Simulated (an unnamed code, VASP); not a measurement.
SnO: VASP beside the unnamed code

```xyz
8
Lattice="2.7089 -2.7095 0.0000 2.7089 2.7095 0.0000 0.0000 0.0000 9.5093" Properties=species:S:1:pos:R:3 pbc="T T T"
Sn    0.0000    0.0001    0.0064
Sn    0.0000   -0.0001    4.7611
Sn    2.7089   -0.0001    2.4375
Sn    2.7089    0.0001    7.1922
O     4.0633   -1.3553    3.5992
O     1.3546    1.3553    8.3539
O     1.3546   -1.3553    3.5992
O     4.0633    1.3553    8.3539
```

Alike in both runs: task relaxation of cell and atoms; functional PBE; dispersion D3(BJ); k mesh 10 × 10 × 4; occupations gaussian, width 0.1 eV; no spin polarisation.

|  | VASP | unnamed code |
| --- | --- | --- |
| version | VASP 6.6.1 | unnamed code |
| potentials or method | VASP PAW PBE potentials, release 64 (Sn_d, O) | scalar-relativistic, plane waves, PAW |
| plane-wave cutoff (eV) | 600 | 420 |
| valence electrons in the cell | 80 | 80 |

|  | VASP | unnamed code | unnamed code less VASP |
| --- | --- | --- | --- |
| gap on the k mesh at the Fermi level, each at its own relaxed structure (eV) | none | none | - |
| relaxed volume (Å³/atom) | 17.44 | 17.51 | +0.069 |
| relaxed length of the cell vector where the two differ most in proportion (Å) | 9.480 | 9.518 | +0.0381 |

A gap of «none» marks a metal or a gap that the smearing closes.

How long it took:

|  | VASP | unnamed code |
| --- | --- | --- |
| wall time | not given | 113 s |
| run on | 4 cores (one MPI rank each) | 1 thread |
| processor | virtual AMD Turin | Intel Xeon 6975P-C (Granite Rapids) |
| launch command | `mpirun -np 4 vasp_std > vasp.out` | `dft run input.yaml --threads 1 --pin off --max-ram 3072MiB --backend cpu --events-out ev --progress --plain --runs-dir out` |

Each time is that of a single run on a host shared with other jobs, which can slow it. The unnamed code's time covers its whole relaxation, of 4 steps. The unnamed code was a development build.
